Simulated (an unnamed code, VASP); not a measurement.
# One calculation of Mo4C3, two programs

```
Mo C
1.0
     0.00000    3.88643    3.88643
     3.88643    0.00000    3.88643
     3.88643    3.88643    0.00000
Mo C
4 3
Direct
  0.86659 0.86659 0.86659
  0.86659 0.86659 0.40024
  0.86659 0.40024 0.86659
  0.40024 0.86659 0.86659
  0.75000 0.75000 0.75000
  0.50000 0.50000 0.50000
  0.00000 0.00000 0.00000
```

Alike in both runs: task relaxation of cell and atoms; functional PBE; k mesh 4 × 4 × 4; occupations gaussian, width 0.1 eV; no spin polarisation.

|  | VASP | unnamed code |
| --- | --- | --- |
| version | VASP 6.6.1 | unnamed code |
| potentials or method | VASP PAW PBE potentials, release 64 (Mo_sv, C), cutoff 600 eV | scalar-relativistic, plane waves, PAW |
| valence electrons in the cell | 68 | 68 |

|  | VASP | unnamed code | unnamed code less VASP |
| --- | --- | --- | --- |
| gap on the k mesh at the Fermi level, each at its own relaxed structure (eV) | none | none | - |
| relaxed volume (Å³/atom) | 24.27 | 24.26 | -0.014 |
| relaxed cell length with the largest relative difference (Å) | 6.217 | 6.216 | -0.0012 |

A gap of «none» marks a metal or a gap that the smearing closes.

Noted on VASP's run: the volume moved by over 15 %.

Run times:

- unnamed code: 21 s of wall time on 1 thread of an Intel Xeon 6975P-C (Granite Rapids), started by `dft run input.yaml --threads 1 --pin off --max-ram 2560MiB --backend cpu --events-out ev --progress --plain --runs-dir out`.

Each time is that of a single run on a host shared with other jobs, which can slow it. The unnamed code's time covers its whole relaxation, of 8 steps. The unnamed code was a development build. These times show the scale of the cost.
